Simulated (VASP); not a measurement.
# TePtS in VASP: further runs

The runs below take TePtS through relaxation of cell and atoms, single point, with PBE, PBEsol, LDA, r2SCAN, r2SCAN0.

All numbers are computed with VASP 6.6.1; they aren't measurements. Logs are shortened: lines on timing, memory, paths and dates and some standing lists are left out, and cuts for length are marked.

## Step 1: The cell of the first run

The cell holds a slab with vacuum, 3 atoms: a = 3.880 Å, b = 3.880 Å, c = 18.000 Å, α = 90.00°, β = 90.00°, γ = 120.00°.

## Step 2: Relaxation of cell and atoms, PBE

INCAR

```
SYSTEM = TePtS
PREC = Accurate ; ENCUT = 500
EDIFF = 1E-7 ; ISMEAR = -1
SIGMA = 0.02 ; LREAL = .FALSE.
LASPH = .TRUE. ; NELM = 120
ALGO = Normal ; ISIF = 3
LWAVE = .FALSE. ; LCHARG = .FALSE.
LDIPOL = .TRUE. ; IDIPOL = 3
DIPOL = 0.5 0.5 0.500 ; GGA = PE
IBRION = 2 ; NSW = 80
EDIFFG = -0.005 ; GGA_COMPAT = .FALSE.
NELMIN = 4 ; NELMDL = -8
LATTICE_CONSTRAINTS = .TRUE. .TRUE. .FALSE.
```

KPOINTS

```
Automatic mesh
0
G
  12 12 1
  0 0 0
```

POSCAR

```
TePtS
1.0
    3.8796359600      0.0000000000      0.0000000000
   -1.9398179800      3.3598632988      0.0000000000
    0.0000000000      0.0000000000     18.0000000000
Pt S Te
1 1 1
Direct
    0.0000000000      0.0000000000      0.5000000000
    0.3333333333      0.6666666667      0.5875802014
    0.6666666667      0.3333333333      0.4124197986
```

Potentials or basis: VASP PAW PBE potentials, release 64 (Pt, S, Te).

On the command line:

```console
$ cat potpaw_PBE.64/Pt/POTCAR potpaw_PBE.64/S/POTCAR potpaw_PBE.64/Te/POTCAR > POTCAR
$ mpirun -np 1 vasp_std > vasp.out
```

OUTCAR:

```text
SYSTEM = TePtS
   PREC = Accurate
   ENCUT = 500
   EDIFF = 1E-7
   ISMEAR = -1
   LREAL = .FALSE.
   LASPH = .TRUE.
   NELM = 120
   ISIF = 3
   GGA = PE
   IBRION = 2
   NSW = 80
   EDIFFG = -0.005
   NELMIN = 4
   NELMDL = -8

 ion  position               nearest neighbor table
   1  0.000  0.000  0.500-   2 2.74   3 2.74   3 2.74   2 2.74   3 2.74   2 2.74
   2  0.333  0.667  0.588-   1 2.74   1 2.74   1 2.74
   3  0.667  0.333  0.412-   1 2.74   1 2.74   1 2.74

  LATTYP: Found a hexagonal cell.
 ALAT       =     3.8796359600
 C/A-ratio  =     4.6396105680

  Lattice vectors:

 A1 = (   3.8796359600,   0.0000000000,   0.0000000000)
 A2 = (  -1.9398179800,   3.3598632988,   0.0000000000)
 A3 = (   0.0000000000,   0.0000000000,  18.0000000000)

Analysis of symmetry for initial positions (statically):
=====================================================================
 Subroutine PRICEL returns:
 Original cell was already a primitive cell.

 Routine SETGRP: Setting up the symmetry group for a
 hexagonal supercell.

 Subroutine GETGRP returns: Found  6 space group operations
 (whereof  6 operations were pure point group operations)
 out of a pool of 24 trial point group operations.

The static configuration has the point symmetry C_3v.

Analysis of symmetry for dynamics (positions and initial velocities):
=====================================================================
 Subroutine PRICEL returns:
 Original cell was already a primitive cell.

 Routine SETGRP: Setting up the symmetry group for a
 hexagonal supercell.

 Subroutine GETGRP returns: Found  6 space group operations
 (whereof  6 operations were pure point group operations)
 out of a pool of 24 trial point group operations.

The dynamic configuration has the point symmetry C_3v.

 Subroutine INISYM returns: Found  6 space group operations
 (whereof  6 operations are pure point group operations),
 and found     1 'primitive' translations

----------------------------------------------------------------------------------------

                                     Primitive cell

  volume of cell :     234.6308

  direct lattice vectors                    reciprocal lattice vectors
     3.879635960  0.000000000  0.000000000     0.257756143  0.148815578  0.000000000
    -1.939817980  3.359863299  0.000000000     0.000000000  0.297631157  0.000000000
     0.000000000  0.000000000 18.000000000     0.000000000  0.000000000  0.055555556

  length of vectors
     3.879635960  3.879635960 18.000000000     0.297631157  0.297631157  0.055555556

  position of ions in fractional coordinates (direct lattice)
     0.000000000  0.000000000  0.500000000
     0.333333333  0.666666667  0.587580201
     0.666666667  0.333333333  0.412419799

  ion indices of the primitive-cell ions
   primitive index   ion index
                 1           1
                 2           2
                 3           3

----------------------------------------------------------------------------------------

 KPOINTS: Automatic mesh

Automatic generation of k-mesh.
 Grid dimensions read from file:
 generate k-points for:   12   12    1

 Generating k-lattice:

  Cartesian coordinates                     Fractional coordinates (reciprocal lattice)
     0.021479679  0.012401298  0.000000000     0.083333333  0.000000000  0.000000000
     0.000000000  0.024802596  0.000000000     0.000000000  0.083333333  0.000000000
     0.000000000  0.000000000  0.055555556     0.000000000  0.000000000  1.000000000

  Length of vectors
     0.024802596  0.024802596  0.055555556

  Shift w.r.t. Gamma in fractional coordinates (k-lattice)
     0.000000000  0.000000000  0.000000000

 Subroutine IBZKPT returns following result:
 ===========================================

 Found     19 irreducible k-points:

 Following reciprocal coordinates:
            Coordinates               Weight
  0.000000  0.000000  0.000000      1.000000
  0.083333  0.000000  0.000000      6.000000
  0.166667 -0.000000  0.000000      6.000000
  0.250000  0.000000  0.000000      6.000000
  0.333333 -0.000000  0.000000      6.000000
  0.416667  0.000000  0.000000      6.000000
[... 11 lines left out ...]
  0.333333  0.250000  0.000000     12.000000
  0.333333  0.333333  0.000000      2.000000
   k-points           NKPTS =     19   k-points in BZ     NKDIM =     19   number of bands    NBANDS=     15
   number of dos      NEDOS =    301   number of ions     NIONS =      3
   total plane-waves  NPLWV = 109760
   dimension x,y,z NGX =    28 NGY =   28 NGZ =  140
   dimension x,y,z NGXF=    56 NGYF=   56 NGZF=  280
   ions per type =               1   1   1
   NGX,Y,Z   is equivalent  to a cutoff of  12.00, 12.00, 12.93 a.u.
   NGXF,Y,Z  is equivalent  to a cutoff of  24.00, 24.00, 25.86 a.u.
 SYSTEM =  TePtS
   PREC   = accura    normal or accurate (medium, high low for compatibility)
   ISTART =      0    job   : 0-new  1-cont  2-samecut
   ICHARG =      2    charge: 1-file 2-atom 10-const
   ISPIN  =      1    spin polarized calculation?
   LNONCOLLINEAR =      F non collinear calculations
   LSORBIT =      F    spin-orbit coupling
   LASPH  =      T    aspherical Exc in radial PAW
   ENCUT  =  500.0 eV  36.75 Ry    6.06 a.u.   7.07  7.07 32.82*2*pi/ulx,y,z
   NELM   =    120;   NELMIN=  4; NELMDL= -8     # of ELM steps
   EDIFF  = 0.1E-06   stopping-criterion for ELM
   LREAL  =      F    real-space projection
   EDIFFG = -.5E-02   stopping-criterion for IOM
   NSW    =     80    number of steps for IOM
   IBRION =      2    ionic relax: 0-MD 1-quasi-New 2-CG
   NFREE  =      1    steps in history (QN), initial steepest desc. (CG)
   ISIF   =      3    stress and relaxation
   ISYM   =      2    0-nonsym 1-usesym 2-fastsym
   POTIM  = 0.5000    time-step for ionic-motion
   TEBEG  =    0.0;   TEEND  =   0.0 temperature during run
   PSTRESS=    0.0 pullay stress
   NELECT =      22.0000    total number of electrons
   NUPDOWN=      -1.0000    fix difference up-down
   EMIN   =  10.00;   EMAX   =-10.00  energy-range for DOS
   EFERMI =   0.00;   METHOD = LEGACY
   ISMEAR =    -1;   SIGMA  =   0.02  broadening in eV -4-tet -1-fermi 0-gaus
   EFERMI_NEDOS =   21; number of points for ismear=-14 and -15
   IALGO  =     38    algorithm
   IMIX   =      4    mixing-type and parameters
     AMIX     =   0.40;   BMIX     =  1.00
     AMIX_MAG =   1.60;   BMIX_MAG =  1.00
  volume/ion in A,a.u.               =      78.21       527.79
  Fermi-wavevector in a.u.,A,eV,Ry     =   0.743739  1.405463  7.526036  0.553148
  Thomas-Fermi vector in A             =   1.838926
   LORBIT       =      0    0 simple, 1 ext, 2 COOP (PROOUT), +10 PAW based schemes
   GGA     = PE    functional components
   LHFCALC =     F    Hartree Fock is set to
   AEXX    =    0.0000 exact exchange contribution
   IVDW    =     0    specifies the selected vdW correction
   LEPSILON=     F    determine dielectric tensor
   LRPA    =     F    only Hartree local field effects (RPA)
 conjugate gradient relaxation of ions
 non-spin polarized calculation
  energy-cutoff  :      500.00
  volume of cell :      234.63
 maximum number of plane-waves:      5975
   NGX = 15   NGY = 15   NGZ = 65

 dipolmoment           0.000000      0.000000     -0.000007 electrons x Angstroem

--------------------------------------- Ionic step        1  -------------------------------------------

 number of electron      22.0000001 magnetization

 Free energy of the ion-electron system (eV)
  ---------------------------------------------------
  ext. energy  EPLUGINS =         0.00000000
  ---------------------------------------------------
  free energy    TOTEN  =       -13.33071964 eV

  energy without entropy =      -13.33071962  energy(sigma->0) =      -13.33071963

------------------------ aborting loop because EDIFF is reached ----------------------------------------

  FORCE on cell =-STRESS in cart. coord.  units (eV):
  Direction    XX          YY          ZZ          XY          YZ          ZX
  --------------------------------------------------------------------------------------
  -------------------------------------------------------------------------------------
  Total       -5.0431916     -5.0431916     -7.3106845     -0.0000000     -0.0000000      0.0000000
  in kB      -34.4374482    -34.4374482    -49.9210298     -0.0000000     -0.0000000      0.0000000
  external PRESSURE =     -39.5986420 kB  Pullay stress =       0.0000000 kB
[... 92 lines left out ...]
  FREE ENERGIE OF THE ION-ELECTRON SYSTEM (eV)
  ---------------------------------------------------
  free  energy   TOTEN  =       -13.9261539863 eV

  energy  without entropy=      -13.9261539189  energy(sigma->0) =      -13.92615395

[... ionic steps 4 to 18 ...]

--------------------------------------- Ionic step       19  -------------------------------------------

 number of electron      22.0000002 magnetization

------------------------ aborting loop because EDIFF is reached ----------------------------------------

  FORCE on cell =-STRESS in cart. coord.  units (eV):
  Direction    XX          YY          ZZ          XY          YZ          ZX
  --------------------------------------------------------------------------------------
  -------------------------------------------------------------------------------------
  Total        0.0169941      0.0169941     -0.0176368      0.0000000     -0.0000000      0.0000000
  in kB        0.1205956      0.1205956     -0.1251560      0.0000000     -0.0000000      0.0000000
  external PRESSURE =       0.0386784 kB  Pullay stress =       0.0000000 kB
[... 59 lines left out ...]
  energy  without entropy=      -14.2008918485  energy(sigma->0) =      -14.20089185

--------------------------------------- Ionic step       21  -------------------------------------------

 number of electron      22.0000002 magnetization

 dipolmoment           0.000000      0.000000      0.103440 electrons x Angstroem

 Free energy of the ion-electron system (eV)
  ---------------------------------------------------
  ext. energy  EPLUGINS =         0.00000000
  ---------------------------------------------------
  free energy    TOTEN  =       -14.20089213 eV

  energy without entropy =      -14.20089213  energy(sigma->0) =      -14.20089213

 E-fermi :  -1.4916     XC(G=0):  -3.7335

 val. band max:       -1.9397833151   @ k =   0.1667   0.0833   0.0000
 cond. band min:      -1.0262281803   @ k =   0.3333   0.3333   0.0000
 fundamental gap:      0.9135551348
 Fermi energy:        -1.4916137044

 k-point     1 :       0.0000    0.0000    0.0000
  band No.  band energies     occupation
      1     -15.2863      2.00000
      2     -13.2411      2.00000
      3      -7.0892      2.00000
      4      -7.0892      2.00000
      5      -6.9424      2.00000
      6      -4.9705      2.00000
      7      -4.9705      2.00000
      8      -3.5932      2.00000
      9      -2.3822      2.00000
     10      -2.0169      2.00000
     11      -2.0169      2.00000
     12       0.9074      0.00000
     13       0.9074      0.00000
     14       1.9808      0.00000
     15       3.1114      0.00000
[... 309 lines left out ...]
      1     -13.9255      2.00000
      2     -12.8503      2.00000
      3      -7.3639      2.00000
      4      -7.1092      2.00000
      5      -6.6033      2.00000
      6      -5.4991      2.00000
      7      -5.2873      2.00000
      8      -4.9480      2.00000
      9      -3.9780      2.00000
     10      -3.3631      2.00000
     11      -2.9526      2.00000
     12      -1.0262      0.00000
     13       0.1566      0.00000
     14       3.2034      0.00000
     15       5.0091      0.00000

------------------------ aborting loop because EDIFF is reached ----------------------------------------

 vacuum level on the upper side and lower side of the slab       (xc-potential included)         0.674        -0.791

  FORCE on cell =-STRESS in cart. coord.  units (eV):
  Direction    XX          YY          ZZ          XY          YZ          ZX
  --------------------------------------------------------------------------------------
  -------------------------------------------------------------------------------------
  Total        0.0009756      0.0009756     -0.0215268      0.0000000     -0.0000000     -0.0000000
  in kB        0.0069208      0.0069208     -0.1527129      0.0000000     -0.0000000     -0.0000000
  external PRESSURE =      -0.0462904 kB  Pullay stress =       0.0000000 kB

 VOLUME and BASIS-vectors are now :
 -----------------------------------------------------------------------------
  energy-cutoff  :      500.00
  volume of cell :      225.85
      direct lattice vectors                 reciprocal lattice vectors
     3.806324121  0.000000000  0.000000000     0.262720664  0.151681846  0.000000000
    -1.903162060  3.296373384  0.000000000    -0.000000000  0.303363692  0.000000000
     0.000000000  0.000000000 18.000000000     0.000000000  0.000000000  0.055555556
[... 9 lines left out ...]
  FREE ENERGIE OF THE ION-ELECTRON SYSTEM (eV)
  ---------------------------------------------------
  free  energy   TOTEN  =       -14.2008921325 eV

  energy  without entropy=      -14.2008921325  energy(sigma->0) =      -14.20089213

 reached required accuracy - stopping structural energy minimisation

 vacuum level on the upper side and lower side of the slab         4.294         2.788
```

Run time: 11 min. Hardware: 1 thread of Intel Xeon 6975P-C (Granite Rapids), shared host; peak memory 0.4 GiB.

Results:

- Free energy: -14.2009 eV
- Relaxed cell: a = 3.806 Å, b = 3.806 Å, c = 18.000 Å, α = 90.00°, β = 90.00°, γ = 120.00°
- Space group after relaxing (to 0.1 Å): P3m1 (No. 156)
- Energy gained by relaxing: 290.1 meV/atom
- Ionic steps: 21
- Band gap on the k mesh: 0.91 eV (least direct gap 1.32 eV)

Forces on the atoms (eV/Å):
```
Pt   0.000  0.000 -0.002
S    0.000  0.000  0.000
Te   0.000  0.000  0.002
```

Step by step:
| step | energy change (eV) | largest force (eV/Å) | pressure (GPa) | volume (Å³) |
| --- | --- | --- | --- | --- |
| 1 | 0.0000 | 2.7217 | -3.96 | 234.63 |
| 2 | -0.5136 | 1.6505 | 2.48 | 198.12 |
| 3 | -0.5954 | 1.5170 | 0.18 | 206.59 |
| 4 | -0.7657 | 0.5083 | 0.27 | 210.06 |
| 5 | -0.7740 | 0.5999 | 0.34 | 211.00 |
| 6 | -0.8219 | 0.7633 | -0.61 | 219.90 |
| 7 | -0.8249 | 0.8021 | -0.86 | 222.60 |
| 8 | -0.8578 | 0.3685 | -0.45 | 223.96 |
| 9 | -0.8658 | 0.2591 | -0.12 | 224.98 |
| 10 | -0.8689 | 0.1107 | 0.01 | 224.63 |
| 11 | -0.8694 | 0.0246 | 0.09 | 224.42 |
| 12 | -0.8698 | 0.0707 | -0.05 | 225.47 |
| 13 | -0.8699 | 0.0543 | -0.02 | 225.24 |
| 14 | -0.8700 | 0.0390 | -0.02 | 225.44 |
| 15 | -0.8701 | 0.0227 | -0.02 | 225.66 |
| 16 | -0.8701 | 0.0350 | -0.03 | 226.08 |
| 17 | -0.8701 | 0.0228 | -0.02 | 225.86 |
| 18 | -0.8702 | 0.0098 | 0.02 | 225.75 |
| 19 | -0.8702 | 0.0113 | 0.00 | 225.78 |
| 20 | -0.8702 | 0.0050 | -0.01 | 225.86 |
| 21 | -0.8702 | 0.0022 | 0.00 | 225.85 |

Final structure:
```yaml
crystal:
  lattice:
    - [3.80632, 0.00000, 0.00000]
    - [-1.90316, 3.29637, 0.00000]
    - [0.00000, 0.00000, 18.00000]
  atoms:
    - { symbol: Pt, position: [0.00000, 0.00000, 0.50462] }
    - { symbol: S, position: [0.33333, 0.66667, 0.57052] }
    - { symbol: Te, position: [0.66667, 0.33333, 0.42486] }
```

Levels at points of the mesh, in eV from the valence-band top:
```tsv
k point	band 7	band 8	band 9	band 10	band 11	band 12	band 13	band 14	band 15
(0.00, 0.00, 0.00)	-3.03	-1.65	-0.44	-0.08	-0.08	2.85	2.85	3.92	5.05
(0.50, 0.00, 0.00)	-2.62	-2.53	-2.20	-1.91	-1.32	2.09	2.46	3.98	5.67
```

Caveat: the relaxation moved the vacuum too, so the length across it says nothing of the material; spin-orbit coupling is left out, which moves the levels of the heavy elements.

## Step 3: Relaxation of cell and atoms, PBEsol

This run uses another cell than the first one.

INCAR

```
PREC     = Accurate       # precision mode
ENCUT    = 500            # plane-wave cutoff, eV
EDIFF    = 1E-7           # SCF threshold, eV
ISMEAR   = -1             # smearing method
SIGMA    = 0.02           # smearing width, eV
LREAL    = F              # projectors in reciprocal space
LASPH    = T              # aspherical terms in the spheres
NELM     = 120            # most SCF steps
ALGO     = Normal         # electronic algorithm
ISIF     = 3              # what is computed and relaxed
LWAVE    = F              # write WAVECAR
LCHARG   = F              # write CHGCAR
LDIPOL   = T            
IDIPOL   = 3            
DIPOL    = 0.5 0.5 0.299
GGA      = PS             # functional
IBRION   = 2              # ionic algorithm
NSW      = 80             # ionic steps
EDIFFG   = -0.005         # ionic threshold
GGA_COMPAT= F            
NELMIN   = 4            
NELMDL   = -8           
LATTICE_CONSTRAINTS= .TRUE. .TRUE. .FALSE.
```

KPOINTS

```
regular mesh
0
Gamma
  12 12 1
```

POSCAR

```
TePtS
1.0
    3.8110006175      0.0000000000      0.0000000000
   -1.9055003088      3.3004233486      0.0000000000
    0.0000000000      0.0000000000     30.1057745008
Pt S Te
1 1 1
Direct
    0.0000000000      0.0000000000      0.3016933194
    0.3333333333      0.6666666667      0.3411207091
    0.6666666667      0.3333333333      0.2540238854
```

Potentials or basis: VASP PAW PBE potentials, release 64 (Pt, S, Te).

On the command line:

```console
$ cat potpaw_PBE.64/Pt/POTCAR potpaw_PBE.64/S/POTCAR potpaw_PBE.64/Te/POTCAR > POTCAR
$ mpirun -np 1 vasp_std > vasp.out
```

Wall time 7.5 min (1 thread of Intel Xeon 6975P-C (Granite Rapids), shared host); peak memory 0.54 GiB.

Results (log left out):

| Quantity | Value |
| --- | --- |
| Free energy | -15.6790 eV |
| Relaxed cell | a = 3.757 Å, b = 3.757 Å, c = 30.106 Å, α = 90.00°, β = 90.00°, γ = 120.00° |
| Space group after relaxing (to 0.1 Å) | P3m1 (No. 156) |
| Energy gained by relaxing | 10.8 meV/atom |
| Ionic steps | 8 |
| Band gap on the k mesh | 0.87 eV (least direct gap 1.34 eV) |

The path:
```
step  energy change (eV)  largest force (eV/Å)  pressure (GPa)  volume (Å³)
   1              0.0000                0.4871           -0.72       378.67
   2              0.0237                0.8597            1.08       355.48
   3             -0.0320                0.1208           -0.01       368.38
   4             -0.0320                0.1249            0.00       368.17
   5             -0.0324                0.0080            0.01       367.94
   6             -0.0324                0.0083            0.01       367.94
   7             -0.0324                0.0049           -0.01       368.15
   8             -0.0324                0.0018            0.00       368.04
```

Final structure:
```xyz
3
Lattice="3.7571 0.0000 0.0000 -1.8786 3.2538 0.0000 0.0000 0.0000 30.1058" Properties=species:S:1:pos:R:3 pbc="T T T"
Pt    0.0000    0.0000    9.0865
S     0.0000    2.1692   10.2578
Te    1.8786    1.0846    7.6557
```

Levels at points of the mesh, in eV from the valence-band top:
| k point | band 8 | band 9 | band 10 | band 11 | band 12 | band 13 | band 14 | band 15 |
| --- | --- | --- | --- | --- | --- | --- | --- | --- |
| (0.00, 0.00, 0.00) | -1.75 | -0.48 | -0.06 | -0.06 | 2.98 | 2.98 | 3.95 | 4.89 |
| (0.50, 0.00, 0.00) | -2.65 | -2.30 | -2.01 | -1.41 | 2.17 | 2.56 | 3.99 | 5.59 |

Caveat: the relaxation moved the vacuum too, so the length across it says nothing of the material; the PAW data sets were made with another functional, which shifts forces and pressure a little; spin-orbit coupling is left out, which moves the levels of the heavy elements.

[end of part 1 of 2]
